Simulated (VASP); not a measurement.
Wanted: the native input for a VASP 6.6.1 run.

```yaml
Task: single point
Functional: PBE
Potentials_or_basis: VASP PAW PBE potentials, release 64 (Sm, Pb_d)
Cutoff: 690 eV
k_mesh: 4 × 4 × 6
Occupations: gaussian, width 0.1 eV
Spin: no spin polarisation
Dipole_correction: no
Second_try: not_converged
Further_INCAR_settings: ALGO = All; EDIFF = 1e-06; NBANDS = 29
```

The structure of SmPb2 lies in POSCAR:

```
SmPb2
1.0
    6.2331795920      0.0000000000      0.0000000000
    0.0000000000      6.2331795920      0.0000000000
    0.0000000000      0.0000000000      3.3892602470
Sm Pb
1 2
Direct
    0.0000000000      0.0000000000      0.0000000000
    0.5000000000      0.0000000000      0.0000000000
    0.0000000000      0.5000000000      0.0000000000
```

The cell was generated, and may not be a known phase.

These files were run (other wordings do the same):

INCAR

```
  ALGO = All
  EDIFF = 1E-6
  ENCUT = 690
  GGA = PE
  GGA_COMPAT = False
  ISEARCH = 1
  ISIF = 2
  ISMEAR = 0
  KPAR = 4
  LASPH = True
  LCHARG = False
  LMAXMIX = 6
  LREAL = False
  LWAVE = False
  NBANDS = 29
  NELM = 300
  PREC = Accurate
  SIGMA = 0.1
```

KPOINTS

```
k-points
0
Gamma
  4 4 6
```

Potentials or basis: VASP PAW PBE potentials, release 64 (Sm, Pb_d).

Run with:

```console
$ cat potpaw_PBE.64/Sm/POTCAR potpaw_PBE.64/Pb_d/POTCAR > POTCAR
$ mpirun -np 4 vasp_std > vasp.out
```

Results of the run:

```
Pressure               : -0.7 GPa
Band gap on the k mesh : zero (bands 22 and 23 overlap by 0.16 eV)
```

Caveat: spin-orbit coupling is left out, which moves the levels of the heavy elements; semilocal functionals describe open f shells poorly, which spoils levels, moments and volumes.

Wall time 4.6 min on 4 MPI ranks on Intel(R) Xeon(R) Platinum 8259CL CPU @ 2.50GHz (Skylake/Cascade Lake), with other jobs on the host, peak memory 0.49 GiB a rank.
